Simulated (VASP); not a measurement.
# Ca2F in VASP: single point with PBE

Aim: the single point of Ca2F with PBE.

Program: VASP 6.6.1. These are calculated values, not measurements. Logs are shortened: lines on timing, memory, paths and dates and some standing lists are left out, and cuts for length are marked.

### Step 1. The cell of the first run

The cell holds a sheet with vacuum, 3 atoms: a = 4.005 Å, b = 4.005 Å, c = 32.216 Å, α = 90.00°, β = 90.00°, γ = 120.00°.

The cell was generated, and may not be a known phase.

### Step 2. Single point, PBE

INCAR reads:

```
PREC = Accurate ; ENCUT = 1010
EDIFF = 1E-6 ; ISMEAR = 0
SIGMA = 0.1 ; LREAL = False
LASPH = True ; NELM = 120
ALGO = Normal ; ISIF = 2
LWAVE = False ; LCHARG = False
LDIPOL = True ; IDIPOL = 3
DIPOL = 0.5 0.5 0.264 ; GGA = PE
NBANDS = 20 ; GGA_COMPAT = False
NELMDL = -8
```

KPOINTS reads:

```
regular mesh
0
Gamma
  12 12 1
```

POSCAR reads:

```
Ca2F
1.0
    4.0050807996      0.0000000000      0.0000000000
   -2.0025403998      3.4685017166      0.0000000000
    0.0000000000      0.0000000000     32.2159844461
Ca F
2 1
Direct
    0.0000000000      0.0000000000      0.3292746729
    0.0000000000      0.0000000000      0.1984136871
    0.0000000000      0.0000000000      0.2638441800
```

Potentials or basis: VASP PAW PBE potentials, release 64 (Ca_sv, F_h).

Command:

```bash
cat potpaw_PBE.64/Ca_sv/POTCAR potpaw_PBE.64/F_h/POTCAR > POTCAR
mpirun -np 1 vasp_std > vasp.out
```

OUTCAR:

```text
PREC = Accurate
   ENCUT = 1010
   EDIFF = 1E-6
   ISMEAR = 0
   LREAL = False
   LASPH = True
   NELM = 120
   ISIF = 2
   GGA = PE
   NELMDL = -8

 ion  position               nearest neighbor table
   1  0.000  0.000  0.329-   3 2.11
   2  0.000  0.000  0.198-   3 2.11
   3  0.000  0.000  0.264-   1 2.11   2 2.11

  LATTYP: Found a hexagonal cell.
 ALAT       =     4.0050807996
 C/A-ratio  =     8.0437789044

  Lattice vectors:

 A1 = (   4.0050807996,   0.0000000000,   0.0000000000)
 A2 = (  -2.0025403998,   3.4685017166,   0.0000000000)
 A3 = (   0.0000000000,   0.0000000000,  32.2159844461)

Analysis of symmetry for initial positions (statically):
=====================================================================
 Subroutine PRICEL returns:
 Original cell was already a primitive cell.

 Routine SETGRP: Setting up the symmetry group for a
 hexagonal supercell.

 Subroutine GETGRP returns: Found 24 space group operations
 (whereof 12 operations were pure point group operations)
 out of a pool of 24 trial point group operations.

The static configuration has the point symmetry C_6v.
 The point group associated with its full space group is D_6h.

Analysis of symmetry for dynamics (positions and initial velocities):
=====================================================================
 Subroutine PRICEL returns:
 Original cell was already a primitive cell.

 Routine SETGRP: Setting up the symmetry group for a
 hexagonal supercell.

 Subroutine GETGRP returns: Found 24 space group operations
 (whereof 12 operations were pure point group operations)
 out of a pool of 24 trial point group operations.

The dynamic configuration has the point symmetry C_6v.
 The point group associated with its full space group is D_6h.

 Subroutine INISYM returns: Found 24 space group operations
 (whereof 12 operations are pure point group operations),
 and found     1 'primitive' translations

----------------------------------------------------------------------------------------

                                     Primitive cell

  volume of cell :     447.5325

  direct lattice vectors                    reciprocal lattice vectors
     4.005080800  0.000000000  0.000000000     0.249682853  0.144154462  0.000000000
    -2.002540400  3.468501717  0.000000000     0.000000000  0.288308925  0.000000000
[... 85 lines left out ...]
   IBRION =     -1    ionic relax: 0-MD 1-quasi-New 2-CG
   NFREE  =      0    steps in history (QN), initial steepest desc. (CG)
   ISIF   =      2    stress and relaxation
   ISYM   =      2    0-nonsym 1-usesym 2-fastsym
   POTIM  = 0.5000    time-step for ionic-motion
   TEBEG  =    0.0;   TEEND  =   0.0 temperature during run
   PSTRESS=    0.0 pullay stress
   NELECT =      27.0000    total number of electrons
   NUPDOWN=      -1.0000    fix difference up-down
   EMIN   =  10.00;   EMAX   =-10.00  energy-range for DOS
   EFERMI =   0.00;   METHOD = LEGACY
   ISMEAR =     0;   SIGMA  =   0.10  broadening in eV -4-tet -1-fermi 0-gaus
   EFERMI_NEDOS =   21; number of points for ismear=-14 and -15
   IALGO  =     38    algorithm
   IMIX   =      4    mixing-type and parameters
     AMIX     =   0.40;   BMIX     =  1.00
     AMIX_MAG =   1.60;   BMIX_MAG =  1.00
  volume/ion in A,a.u.               =     149.18      1006.70
  Fermi-wavevector in a.u.,A,eV,Ry     =   0.642078  1.213352  5.609197  0.412264
  Thomas-Fermi vector in A             =   1.708629
   LORBIT       =      0    0 simple, 1 ext, 2 COOP (PROOUT), +10 PAW based schemes
   GGA     = PE    functional components
   LHFCALC =     F    Hartree Fock is set to
   AEXX    =    0.0000 exact exchange contribution
   IVDW    =     0    specifies the selected vdW correction
   LEPSILON=     F    determine dielectric tensor
   LRPA    =     F    only Hartree local field effects (RPA)
 non-spin polarized calculation
 Gauss-broadening in eV      SIGMA  =   0.10
  energy-cutoff  :     1010.00
  volume of cell :      447.53
 maximum number of plane-waves:     32729
 NGX is ok and might be reduce to    42

 dipolmoment           0.000000      0.000000     -0.000000 electrons x Angstroem

 number of electron      26.9999999 magnetization

 dipolmoment           0.000000      0.000000      0.000001 electrons x Angstroem

 Free energy of the ion-electron system (eV)
  ---------------------------------------------------
  ext. energy  EPLUGINS =         0.00000000
  ---------------------------------------------------
  free energy    TOTEN  =       -10.13610914 eV

  energy without entropy =      -10.12398909  energy(sigma->0) =      -10.13004911

 E-fermi :  -1.8000     XC(G=0):  -2.1861

 val. band max:       -1.8261695338   @ k =   0.5000  -0.0000   0.0000
 cond. band min:      -1.7755971375   @ k =   0.2500   0.2500   0.0000
 fundamental gap:      0.0505723963
 Fermi energy:        -1.8000461639

 k-point     1 :       0.0000    0.0000    0.0000
  band No.  band energies     occupation
      1     -44.0968      2.00000
      2     -44.0919      2.00000
      3     -27.2642      2.00000
      4     -25.1408      2.00000
      5     -25.0561      2.00000
      6     -25.0561      2.00000
[... 426 lines left out ...]
     19       0.5695      0.00000
     20       0.5695      0.00000

------------------------ aborting loop because EDIFF is reached ----------------------------------------

 vacuum level on the upper side and lower side of the slab       (xc-potential included)        -0.006        -0.006

  FORCE on cell =-STRESS in cart. coord.  units (eV):
  Direction    XX          YY          ZZ          XY          YZ          ZX
  --------------------------------------------------------------------------------------
  -------------------------------------------------------------------------------------
  Total       -0.0079982     -0.0079982      0.2727321      0.0000000      0.0000000      0.0000000
  in kB       -0.0286338     -0.0286338      0.9763875      0.0000000      0.0000000      0.0000000
  external PRESSURE =       0.3063733 kB  Pullay stress =       0.0000000 kB

 VOLUME and BASIS-vectors are now :
 -----------------------------------------------------------------------------
  energy-cutoff  :     1010.00
  volume of cell :      447.53
      direct lattice vectors                 reciprocal lattice vectors
     4.005080800  0.000000000  0.000000000     0.249682853  0.144154462  0.000000000
    -2.002540400  3.468501717  0.000000000     0.000000000  0.288308925  0.000000000
     0.000000000  0.000000000 32.215984446     0.000000000  0.000000000  0.031040492

 POSITION                                       TOTAL-FORCE (eV/Angst)
 -----------------------------------------------------------------------------------
      0.00000      0.00000     10.60791        -0.000000     -0.000000      0.068465
      0.00000      0.00000      6.39209        -0.000000     -0.000000     -0.068465
      0.00000      0.00000      8.50000         0.000000      0.000000     -0.000000
 -----------------------------------------------------------------------------------
    total drift:                                0.000000      0.000000      0.000001

  FREE ENERGIE OF THE ION-ELECTRON SYSTEM (eV)
  ---------------------------------------------------
  free  energy   TOTEN  =       -10.1361091363 eV

  energy  without entropy=      -10.1239890885  energy(sigma->0) =      -10.13004911

 vacuum level on the upper side and lower side of the slab         1.127         1.127
```

OSZICAR:

```text
N       E                     dE             d eps       ncg     rms          rms(c)
DAV:   1     0.306401446160E+03    0.30640E+03   -0.14265E+04   872   0.155E+03
DAV:   2     0.618481718401E+02   -0.24455E+03   -0.23462E+03   880   0.331E+02
DAV:   3    -0.168973231984E+01   -0.63538E+02   -0.61870E+02  1264   0.946E+01
DAV:   4    -0.111283852402E+02   -0.94387E+01   -0.94187E+01  1104   0.402E+01
[... 17 lines left out ...]
DAV:  22    -0.101360992724E+02   -0.11783E-04   -0.54540E-07   804   0.234E-03    0.548E-04
DAV:  23    -0.101361030965E+02   -0.38241E-05   -0.61558E-08   692   0.163E-03    0.272E-04
DAV:  24    -0.101361067059E+02   -0.36094E-05   -0.69388E-08   672   0.116E-03    0.145E-04
DAV:  25    -0.101361082419E+02   -0.15360E-05   -0.11697E-08   688   0.621E-04    0.988E-05
DAV:  26    -0.101361091363E+02   -0.89435E-06    0.54255E-09   616   0.480E-04
   1 F= -.10136109E+02 E0= -.10130049E+02  d E =-.121200E-01
```

stdout:

```text
POSCAR found type information on POSCAR CaF
 POSCAR found :  2 types and       3 ions
 scaLAPACK will be used
 LDA part: xc-table for (Slater+PW92), standard interpolation
 POSCAR, INCAR and KPOINTS ok, starting setup
 FFT: planning ... GRIDC
 FFT: planning ... GRID_SOFT
 FFT: planning ... GRID
 WAVECAR not read
 entering main loop
```

Run time: 18 min. Hardware: 1 thread of Intel Xeon Platinum 8259CL at 2.50GHz (Skylake/Cascade Lake), shared host; peak memory 1.3 GiB.

What came out:

* Free energy: -10.1361 eV
* Largest force: 0.068 eV/Å
* Band gap on the k mesh: zero (an odd number of electrons rules out a gap without spin polarisation)

Forces on the atoms (eV/Å):
```
Ca   0.000  0.000  0.068
Ca   0.000  0.000 -0.068
F    0.000  0.000  0.000
```

The gap in the log of VASP goes by the Fermi energy; the results here count the filled bands.